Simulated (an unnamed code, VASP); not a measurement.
One calculation of Al2InSb3, two programs

```
Al In Sb
1.0
     2.25982   -3.91529   -0.00041
    -6.70896   -3.87277   -0.02318
    -0.02639   -0.01802  -10.99988
Al In Sb
4 2 6
Direct
  0.50005 0.83312 0.58909
  0.00019 0.33316 0.58915
  0.00025 0.66675 0.91179
  0.50014 0.16671 0.91176
  0.00021 0.99969 0.24845
  0.49925 0.49963 0.24840
  0.00013 0.00036 0.98850
  0.50016 0.50032 0.98846
  0.50014 0.83329 0.34563
  0.99929 0.33335 0.34569
  0.00003 0.66683 0.66655
  0.50016 0.16678 0.66652
```

Change from the starting cell: cell x2, atoms moved at random (sigma 0.05 Å) and cell strained at random (1.5 %), then relaxed without symmetry.

Alike in both runs: functional PBE; k mesh 4 × 2 × 2; occupations gaussian, width 0.1 eV; no spin polarisation.

The unnamed code relaxed the structure, and its values are those at the end. VASP's run is a single point on that final structure, the one shown.

|  | VASP | unnamed code |
| --- | --- | --- |
| version | VASP 6.6.1 | unnamed code |
| potentials or method | VASP PAW PBE potentials, release 64 (Al, In_d, Sb) | scalar-relativistic, plane waves, PAW |
| plane-wave cutoff (eV) | 520 | 420 |
| valence electrons in the cell | 68 | 128 |

```tsv
	VASP	unnamed code	unnamed code less VASP
gap on the k mesh at the Fermi level (eV)	0.43	0.42	-0.003
least direct gap on the mesh (eV)	0.43	0.42	-0.003
pressure (GPa)	0.1	0.0	-0.09
rms of the force components (eV/Å)	0.007	0.002	-0.0049
```

VASP's potentials hold 68 valence electrons a cell and the unnamed code's 128, so a difference there can come from the potentials and not from the codes.

Spin-orbit coupling is off throughout.

Time and hardware:

|  | unnamed code | VASP |
| --- | --- | --- |
| wall time | 49 s | not given |
| run on | 4 threads | 1 core |
| processor | Arm Neoverse V2 | AMD EPYC 9R45 (Zen 5) |
| launch command | `dft run input.yaml --threads 4 --pin off --max-ram 8192MiB --backend cpu --events-out ev --progress --plain --runs-dir out` | `mpirun -np 1 vasp_std > vasp.out` |

Each time is that of a single run on a host shared with other jobs, which can slow it. The unnamed code's time covers its whole relaxation, of 6 steps. The unnamed code was a development build.
